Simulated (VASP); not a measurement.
# KZnF3: single point with r2SCAN

Crystal: KZnF3.

```
CELL_PARAMETERS angstrom
4.00529 0.00000 0.00000
0.00000 4.00529 0.00000
0.00000 0.00000 4.00529
ATOMIC_POSITIONS crystal
K 0.00000 0.00000 0.00000
Zn 0.50000 0.50000 0.50000
F 0.50000 0.50000 0.00000
F 0.00000 0.50000 0.50000
F 0.50000 0.00000 0.50000
```

```yaml
Program: VASP 6.6.1
Task: single point
Functional: r2SCAN
Potentials_or_basis: VASP PAW PBE potentials, release 64 (K_sv, Zn, F)
Cutoff: 660 eV
k_mesh: 6 × 6 × 6
Occupations: gaussian, width 0.01 eV
Spin: no spin polarisation
Dipole_correction: no
Further_INCAR_settings: ALGO = Normal; EDIFF = 1e-06; NBANDS = 29
```

| Item | Value |
| --- | --- |
| Pressure | 3.0 GPa |
| Band gap on the k mesh | 4.67 eV (least direct gap 6.86 eV) |

Levels at points of the mesh, in eV from the valence-band top:
| k point | band 17 | band 18 | band 19 | band 20 | band 21 | band 22 | band 23 | band 24 | band 25 | band 26 |
| --- | --- | --- | --- | --- | --- | --- | --- | --- | --- | --- |
| (0.00, 0.00, 0.00) | -2.45 | -2.45 | -2.19 | -2.19 | -2.19 | 4.67 | 9.14 | 9.14 | 10.36 | 11.69 |
| (0.50, 0.00, 0.00) | -2.39 | -2.39 | -1.93 | -1.93 | -1.53 | 7.53 | 9.05 | 10.16 | 11.85 | 11.85 |
| (0.50, 0.50, 0.00) | -2.17 | -2.01 | -2.01 | -1.85 | 0.00 | 8.97 | 10.78 | 11.12 | 11.12 | 12.16 |
| (0.50, 0.50, 0.50) | -1.83 | -1.83 | -1.83 | 0.00 | 0.00 | 9.15 | 9.15 | 9.15 | 11.46 | 13.27 |

Wall time 3 min on 1 thread of Intel(R) Xeon(R) Processor (Emerald Rapids), with other jobs on the host, peak memory 0.24 GiB.

Caveat: the PAW data sets were made with another functional, which shifts forces and pressure a little. A k mesh can miss the band edges.
